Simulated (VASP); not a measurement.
# TaN (P-6m2) in VASP: further runs

TaN is run at these levels: PBE; tasks: relaxation of cell and atoms, relaxation of shape and atoms at fixed volume.

Everything below comes from runs of VASP 6.6.1. Logs are shortened: lines on timing, memory, paths and dates and some standing lists are left out, and cuts for length are marked.

**1. The cell of the first run**

Symmetry: P-6m2, No. 187, hexagonal system. Conventional cell: a = 2.950 Å, b = 2.950 Å, c = 2.898 Å, α = 90.00°, β = 90.00°, γ = 120.00°. Ta (site symmetry -6m2) has 6 N at 2.24 Å and 8 Ta at 2.90 to 2.95 Å within 3.0 Å. Within 3.0 Å of N (site symmetry -6m2) lie 6 Ta at 2.24 Å and 8 N at 2.90 to 2.95 Å.

**2. Relaxation of cell and atoms, PBE**

Contents of INCAR:

```
SYSTEM = TaN
PREC = Accurate ; ENCUT = 600
EDIFF = 1E-7 ; ISMEAR = -1
SIGMA = 0.15 ; LREAL = .FALSE.
LASPH = .TRUE. ; NELM = 60
ALGO = Normal ; ISIF = 3
LWAVE = .FALSE. ; LCHARG = .FALSE.
GGA = PE ; IBRION = 2
NSW = 80 ; EDIFFG = -0.001
```

Contents of KPOINTS:

```
regular mesh
0
G
  18 18 14
  0 0 0
```

Contents of POSCAR:

```
TaN
1.0
    2.9501846799      0.0000000000      0.0000000000
   -1.4750923400      2.5549348787      0.0000000000
    0.0000000000      0.0000000000      2.8977716018
Ta N
1 1
Direct
    0.3333333333      0.6666666667      0.5000000000
    0.0000000000      0.0000000000      0.0000000000
```

Potentials or basis: VASP PAW PBE potentials, release 64 (Ta_pv, N).

Run with:

```bash
$ cat potpaw_PBE.64/Ta_pv/POTCAR potpaw_PBE.64/N/POTCAR > POTCAR
$ mpirun -np 1 vasp_std > vasp.out
```

OUTCAR:

```text
SYSTEM = TaN
   PREC = Accurate
   ENCUT = 600
   EDIFF = 1E-7
   ISMEAR = -1
   LREAL = .FALSE.
   LASPH = .TRUE.
   NELM = 60
   ISIF = 3
   GGA = PE
   IBRION = 2
   NSW = 80
   EDIFFG = -0.001

 ion  position               nearest neighbor table
   1  0.333  0.667  0.500-   2 2.24   2 2.24   2 2.24   2 2.24   2 2.24   2 2.24
   2  0.000  0.000  0.000-   1 2.24   1 2.24   1 2.24   1 2.24   1 2.24   1 2.24

  LATTYP: Found a hexagonal cell.
 ALAT       =     2.9501846799
 C/A-ratio  =     0.9822339671

  Lattice vectors:

 A1 = (   2.9501846799,   0.0000000000,   0.0000000000)
 A2 = (  -1.4750923400,   2.5549348787,   0.0000000000)
 A3 = (   0.0000000000,   0.0000000000,   2.8977716018)

Analysis of symmetry for initial positions (statically):
=====================================================================
 Subroutine PRICEL returns:
 Original cell was already a primitive cell.

 Routine SETGRP: Setting up the symmetry group for a
 hexagonal supercell.

 Subroutine GETGRP returns: Found 12 space group operations
 (whereof 12 operations were pure point group operations)
 out of a pool of 24 trial point group operations.

The static configuration has the point symmetry D_3h.

Analysis of symmetry for dynamics (positions and initial velocities):
=====================================================================
 Subroutine PRICEL returns:
 Original cell was already a primitive cell.

 Routine SETGRP: Setting up the symmetry group for a
 hexagonal supercell.

 Subroutine GETGRP returns: Found 12 space group operations
 (whereof 12 operations were pure point group operations)
 out of a pool of 24 trial point group operations.

The dynamic configuration has the point symmetry D_3h.

 Subroutine INISYM returns: Found 12 space group operations
 (whereof 12 operations are pure point group operations),
 and found     1 'primitive' translations

----------------------------------------------------------------------------------------

                                     Primitive cell

  volume of cell :      21.8420

  direct lattice vectors                    reciprocal lattice vectors
     2.950184680  0.000000000  0.000000000     0.338961831  0.195699704  0.000000000
    -1.475092340  2.554934879  0.000000000     0.000000000  0.391399408  0.000000000
     0.000000000  0.000000000  2.897771602     0.000000000  0.000000000  0.345092760

  length of vectors
     2.950184680  2.950184680  2.897771602     0.391399408  0.391399408  0.345092760

  position of ions in fractional coordinates (direct lattice)
     0.333333333  0.666666667  0.500000000
     0.000000000  0.000000000  0.000000000

  ion indices of the primitive-cell ions
   primitive index   ion index
                 1           1
                 2           2

----------------------------------------------------------------------------------------

 KPOINTS: regular mesh

Automatic generation of k-mesh.
 Grid dimensions read from file:
 generate k-points for:   18   18   14

 Generating k-lattice:

  Cartesian coordinates                     Fractional coordinates (reciprocal lattice)
     0.018831213  0.010872206  0.000000000     0.055555556 -0.000000000  0.000000000
     0.000000000  0.021744412  0.000000000     0.000000000  0.055555556  0.000000000
     0.000000000  0.000000000  0.024649483     0.000000000  0.000000000  0.071428571

  Length of vectors
     0.021744412  0.021744412  0.024649483

  Shift w.r.t. Gamma in fractional coordinates (k-lattice)
     0.000000000  0.000000000  0.000000000

 Subroutine IBZKPT returns following result:
 ===========================================

 Found    296 irreducible k-points:

 Following reciprocal coordinates:
            Coordinates               Weight
  0.000000  0.000000  0.000000      1.000000
  0.055556  0.000000  0.000000      6.000000
  0.111111  0.000000  0.000000      6.000000
  0.166667  0.000000  0.000000      6.000000
  0.222222  0.000000  0.000000      6.000000
  0.277778  0.000000  0.000000      6.000000
[... 16 lines left out ...]
  0.333333  0.111111  0.000000     12.000000
  0.388889  0.111111  0.000000     12.000000
 [... further k-points ...]
   k-points           NKPTS =    296   k-points in BZ     NKDIM =    296   number of bands    NBANDS=     12
   number of dos      NEDOS =    301   number of ions     NIONS =      2
   total plane-waves  NPLWV =  13824
   dimension x,y,z NGX =    24 NGY =   24 NGZ =   24
   dimension x,y,z NGXF=    48 NGYF=   48 NGZF=   48
   ions per type =               1   1
   NGX,Y,Z   is equivalent  to a cutoff of  13.52, 13.52, 13.77 a.u.
   NGXF,Y,Z  is equivalent  to a cutoff of  27.05, 27.05, 27.54 a.u.
 SYSTEM =  TaN
   PREC   = accura    normal or accurate (medium, high low for compatibility)
   ISTART =      0    job   : 0-new  1-cont  2-samecut
   ICHARG =      2    charge: 1-file 2-atom 10-const
   ISPIN  =      1    spin polarized calculation?
   LNONCOLLINEAR =      F non collinear calculations
   LSORBIT =      F    spin-orbit coupling
   LASPH  =      T    aspherical Exc in radial PAW
   ENCUT  =  600.0 eV  44.10 Ry    6.64 a.u.   5.89  5.89  5.79*2*pi/ulx,y,z
   NELM   =     60;   NELMIN=  2; NELMDL= -5     # of ELM steps
   EDIFF  = 0.1E-06   stopping-criterion for ELM
   LREAL  =      F    real-space projection
   EDIFFG = -.1E-02   stopping-criterion for IOM
   NSW    =     80    number of steps for IOM
   IBRION =      2    ionic relax: 0-MD 1-quasi-New 2-CG
   NFREE  =      1    steps in history (QN), initial steepest desc. (CG)
   ISIF   =      3    stress and relaxation
   ISYM   =      2    0-nonsym 1-usesym 2-fastsym
   POTIM  = 0.5000    time-step for ionic-motion
   TEBEG  =    0.0;   TEEND  =   0.0 temperature during run
   PSTRESS=    0.0 pullay stress
   NELECT =      16.0000    total number of electrons
   NUPDOWN=      -1.0000    fix difference up-down
   EMIN   =  10.00;   EMAX   =-10.00  energy-range for DOS
   EFERMI =   0.00;   METHOD = LEGACY
   ISMEAR =    -1;   SIGMA  =   0.15  broadening in eV -4-tet -1-fermi 0-gaus
   EFERMI_NEDOS =   21; number of points for ismear=-14 and -15
   IALGO  =     38    algorithm
   IMIX   =      4    mixing-type and parameters
     AMIX     =   0.40;   BMIX     =  1.00
     AMIX_MAG =   1.60;   BMIX_MAG =  1.00
  volume/ion in A,a.u.               =      10.92        73.70
  Fermi-wavevector in a.u.,A,eV,Ry     =   1.475765  2.788791 29.631873  2.177881
  Thomas-Fermi vector in A             =   2.590374
   LORBIT       =      0    0 simple, 1 ext, 2 COOP (PROOUT), +10 PAW based schemes
   GGA     = PE    functional components
   LHFCALC =     F    Hartree Fock is set to
   AEXX    =    0.0000 exact exchange contribution
   IVDW    =     0    specifies the selected vdW correction
   LEPSILON=     F    determine dielectric tensor
   LRPA    =     F    only Hartree local field effects (RPA)
 conjugate gradient relaxation of ions
 non-spin polarized calculation
  energy-cutoff  :      600.00
  volume of cell :       21.84
 maximum number of plane-waves:       746
 NGX is ok and might be reduce to    24

--------------------------------------- Ionic step        1  -------------------------------------------

 number of electron      16.0000001 magnetization

 Free energy of the ion-electron system (eV)
  ---------------------------------------------------
  ext. energy  EPLUGINS =         0.00000000
  ---------------------------------------------------
  free energy    TOTEN  =       -22.45150094 eV

  energy without entropy =      -22.44217900  energy(sigma->0) =      -22.44683997

------------------------ aborting loop because EDIFF is reached ----------------------------------------

  FORCE on cell =-STRESS in cart. coord.  units (eV):
  Direction    XX          YY          ZZ          XY          YZ          ZX
  --------------------------------------------------------------------------------------
  -------------------------------------------------------------------------------------
  Total        0.0761178      0.0761178      0.0775307     -0.0000000     -0.0000000      0.0000000
  in kB        5.5834605      5.5834605      5.6871053     -0.0000000     -0.0000000      0.0000000
  external PRESSURE =       5.6180088 kB  Pullay stress =       0.0000000 kB

 VOLUME and BASIS-vectors are now :
 -----------------------------------------------------------------------------
  energy-cutoff  :      600.00
  volume of cell :       21.84
      direct lattice vectors                 reciprocal lattice vectors
     2.950184680  0.000000000  0.000000000     0.338961831  0.195699704  0.000000000
    -1.475092340  2.554934879  0.000000000     0.000000000  0.391399408  0.000000000
     0.000000000  0.000000000  2.897771602     0.000000000  0.000000000  0.345092760
[... 217 lines left out ...]
 POSITION                                       TOTAL-FORCE (eV/Angst)
 -----------------------------------------------------------------------------------
     -0.00000      1.70427      1.44948         0.000000     -0.000000     -0.000000
      2.95189     -0.00000      2.89897        -0.000000      0.000000      0.000000
 -----------------------------------------------------------------------------------
    total drift:                                0.000000     -0.000000     -0.000000

  FREE ENERGIE OF THE ION-ELECTRON SYSTEM (eV)
  ---------------------------------------------------
  free  energy   TOTEN  =       -22.4515625668 eV

  energy  without entropy=      -22.4422277198  energy(sigma->0) =      -22.44689514

--------------------------------------- Ionic step        8  -------------------------------------------

 number of electron      16.0000001 magnetization

 Free energy of the ion-electron system (eV)
  ---------------------------------------------------
  ext. energy  EPLUGINS =         0.00000000
  ---------------------------------------------------
  free energy    TOTEN  =       -22.45156299 eV

  energy without entropy =      -22.44223184  energy(sigma->0) =      -22.44689742

 E-fermi :   8.1281     XC(G=0): -13.2633

 val. band max:        8.1225549968   @ k =   0.0556   0.0000   0.5000
 cond. band min:       8.1529278480   @ k =   0.0556   0.0000   0.4286
 fundamental gap:      0.0303728512
 Fermi energy:         8.1281339720

 k-point     1 :       0.0000    0.0000    0.0000
  band No.  band energies     occupation
      1     -26.7949      2.00000
      2     -26.5343      2.00000
      3     -26.5343      2.00000
      4      -9.5689      2.00000
      5       3.6062      2.00000
      6       3.6062      2.00000
      7       3.9559      2.00000
      8       5.1836      2.00000
      9      10.2029      0.00000
     10      11.6088      0.00000
     11      11.6088      0.00000
     12      12.0154      0.00000

 k-point     2 :       0.0556    0.0000    0.0000
  band No.  band energies     occupation
      1     -26.7909      2.00000
      2     -26.5663      2.00000
      3     -26.5411      2.00000
      4      -9.5063      2.00000
      5       3.4008      2.00000
      6       3.6540      2.00000
      7       4.0517      2.00000
      8       5.0919      2.00000
      9      10.4411      0.00000
     10      11.4736      0.00000
     11      11.6184      0.00000
     12      11.9829      0.00000
[... 316 lines left out ...]
 k-point    24 :       0.3889    0.1111    0.0000
  band No.  band energies     occupation
      1     -27.4530      2.00000
      2     -26.8229      2.00000
      3     -26.6599      2.00000
      4      -7.3262      2.00000
      5       0.1053      2.00000
      6       3.0341      2.00000
      7       3.8910      2.00000
      8       5.8464      2.00000
      9      10.3729      0.00000
     10      11.0973      0.00000
     11      12.5592      0.00000
     12      14.0331      0.00000

 [... further k-points ...]

------------------------ aborting loop because EDIFF is reached ----------------------------------------

  FORCE on cell =-STRESS in cart. coord.  units (eV):
  Direction    XX          YY          ZZ          XY          YZ          ZX
  --------------------------------------------------------------------------------------
  -------------------------------------------------------------------------------------
  Total        0.0011398      0.0011398      0.0003482     -0.0000000      0.0000000      0.0000000
  in kB        0.0834694      0.0834694      0.0255033     -0.0000000      0.0000000      0.0000000
  external PRESSURE =       0.0641473 kB  Pullay stress =       0.0000000 kB

 VOLUME and BASIS-vectors are now :
 -----------------------------------------------------------------------------
  energy-cutoff  :      600.00
  volume of cell :       21.88
      direct lattice vectors                 reciprocal lattice vectors
     2.951865822 -0.000000000 -0.000000000     0.338768786  0.195588250 -0.000000000
    -1.475932911  2.556390790 -0.000000000     0.000000000  0.391176499  0.000000000
     0.000000000 -0.000000000  2.899215887     0.000000000  0.000000000  0.344920847

 POSITION                                       TOTAL-FORCE (eV/Angst)
 -----------------------------------------------------------------------------------
     -0.00000      1.70426      1.44961         0.000000     -0.000000     -0.000000
     -0.00000      0.00000     -0.00000        -0.000000      0.000000      0.000000
 -----------------------------------------------------------------------------------
    total drift:                                0.000000     -0.000000     -0.000000

  FREE ENERGIE OF THE ION-ELECTRON SYSTEM (eV)
  ---------------------------------------------------
  free  energy   TOTEN  =       -22.4515629889 eV

  energy  without entropy=      -22.4422318444  energy(sigma->0) =      -22.44689742

 reached required accuracy - stopping structural energy minimisation
```

Wall time 8.4 min (1 thread of AMD EPYC 7R43 (Zen 3), shared host); peak memory 0.19 GiB.

What came out:

- Free energy: -22.4516 eV
- Relaxed volume: 10.94 Å³/atom
- Relaxed cell: a = 2.952 Å, b = 2.952 Å, c = 2.899 Å, α = 90.00°, β = 90.00°, γ = 120.00°
- Space group after relaxing (to 0.1 Å): P-6m2 (No. 187)
- Energy gained by relaxing: 0.0 meV/atom
- Ionic steps: 8
- Pressure after relaxing: 0.0 GPa
- Band gap on the k mesh: zero (bands 8 and 9 overlap by 0.29 eV)

Final structure:
```
Ta N
1.0
     2.95187    0.00000    0.00000
    -1.47593    2.55639    0.00000
     0.00000    0.00000    2.89922
Ta N
1 1
Direct
  0.33333 0.66667 0.50000
  0.00000 0.00000 0.00000
```

Caveat: spin-orbit coupling is left out, which moves the levels of the heavy elements.

**3. Relaxation of shape and atoms at fixed volume, PBE (11.14 Å³/atom)**

This run uses another cell than the first one, of 11.14 Å³/atom.

Contents of INCAR:

```
SYSTEM = TaN
  ALGO = Normal
  EDIFF = 1E-7
  EDIFFG = -0.001
  ENCUT = 600
  GGA = PE
  IBRION = 2
  ISIF = 4
  ISMEAR = -1
  LASPH = .TRUE.
  LCHARG = .FALSE.
  LREAL = .FALSE.
  LWAVE = .FALSE.
  NELM = 60
  NSW = 80
  PREC = Accurate
  SIGMA = 0.15
```

Contents of KPOINTS:

```
k-points
0
G
  18 18 14
  0 0 0
```

Contents of POSCAR:

```
TaN
1.0
    2.9700108956      0.0000000000      0.0000000000
   -1.4850054478      2.5721048851      0.0000000000
    0.0000000000      0.0000000000      2.9165420269
Ta N
1 1
Direct
    0.3333333333      0.6666666667      0.5000000000
    0.0000000000      0.0000000000      0.0000000000
```

Potentials or basis: VASP PAW PBE potentials, release 64 (Ta_pv, N).

Run with:

```bash
$ cat potpaw_PBE.64/Ta_pv/POTCAR potpaw_PBE.64/N/POTCAR > POTCAR
$ mpirun -np 1 vasp_std > vasp.out
```

It took 3 min on 1 thread of AMD EPYC 7R43 (Zen 3), shared host; peak memory 0.19 GiB.

Results (log left out):

```
Free energy               : -22.4447 eV
Energy gained by relaxing : 0.0 meV/atom
Ionic steps               : 3
Pressure after relaxing   : -5.9 GPa
Band gap on the k mesh    : zero (bands 8 and 9 overlap by 0.29 eV)
```

Final structure:
```yaml
crystal:
  lattice:
    - [2.97095, 0.00000, 0.00000]
    - [-1.48547, 2.57292, 0.00000]
    - [0.00000, 0.00000, 2.91471]
  atoms:
    - { symbol: Ta, position: [0.33333, 0.66667, 0.50000] }
    - { symbol: N, position: [0.00000, 0.00000, 0.00000] }
```

Levels at points of the mesh, in eV from the Fermi level:
```csv
k point,band 6,band 7,band 8,band 9,band 10,band 11
"(0.00, 0.00, 0.00)",-4.45,-4.09,-2.91,1.93,3.41,3.41
"(0.50, 0.00, 0.00)",-5.05,-3.37,-3.15,2.86,3.79,5.00
"(0.00, 0.00, 0.50)",-3.67,-3.67,-0.11,-0.11,2.28,3.20
"(0.50, 0.00, 0.50)",-6.08,-5.53,-0.45,3.90,5.07,5.72
```

Caveat: spin-orbit coupling is left out, which moves the levels of the heavy elements.

The gap in the log of VASP goes by the Fermi energy; the results here count the filled bands.